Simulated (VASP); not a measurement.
Here is a VASP 6.6.1 calculation.

The input INCAR:

```
SYSTEM = BaTiO3
PREC = Accurate
ENCUT = 600
EDIFF = 1E-7
ISMEAR = 0
SIGMA = 0.02
LREAL = .FALSE.
LASPH = .TRUE.
NELM = 120
ALGO = Normal
ISIF = 4
LWAVE = .FALSE.
LCHARG = .FALSE.
IBRION = 2
NSW = 50
EDIFFG = -0.01
GGA_COMPAT = .FALSE.
NELMIN = 4
```

Contents of KPOINTS:

```
regular mesh
0
G
  8 8 8
  0 0 0
```

POSCAR

```
BaTiO3
1.0
    3.8590201356      0.0000000000      0.0000000000
    0.0000000000      3.8590201356      0.0000000000
    0.0000000000      0.0000000000      3.8691004557
Ba Ti O
1 1 3
Direct
    0.5000000000      0.5000000000      0.5748825294
    0.0000000000      0.0000000000      0.0807610718
    0.0000000000      0.5000000000      0.0687196467
    0.5000000000      0.0000000000      0.0687196467
    0.0000000000      0.0000000000      0.5669140954
```

Potentials or basis: VASP PAW LDA potentials, release 64 (Ba_sv, Ti_sv, O).

Run with:

```console
$ cat potpaw_LDA.64/Ba_sv/POTCAR potpaw_LDA.64/Ti_sv/POTCAR potpaw_LDA.64/O/POTCAR > POTCAR
$ mpirun -np 1 vasp_std > vasp.out
```

Problem. What does it give for the band gap on the k mesh?

Solution. 1.85 eV (least direct gap 1.86 eV).

Forces on the atoms (eV/Å):
```
Ba   0.000  0.000  0.000
Ti   0.000  0.000  0.001
O    0.000  0.000  0.003
O    0.000  0.000  0.003
O    0.000  0.000 -0.007
```

Caveat: spin-orbit coupling is left out, which moves the levels of the heavy elements. A k mesh can miss the band edges.

Cost: the LDA cell relaxation behind this (5 atoms in its input) took 12 min of wall time on one MPI rank of virtual AMD Turin. The host was shared with other jobs.
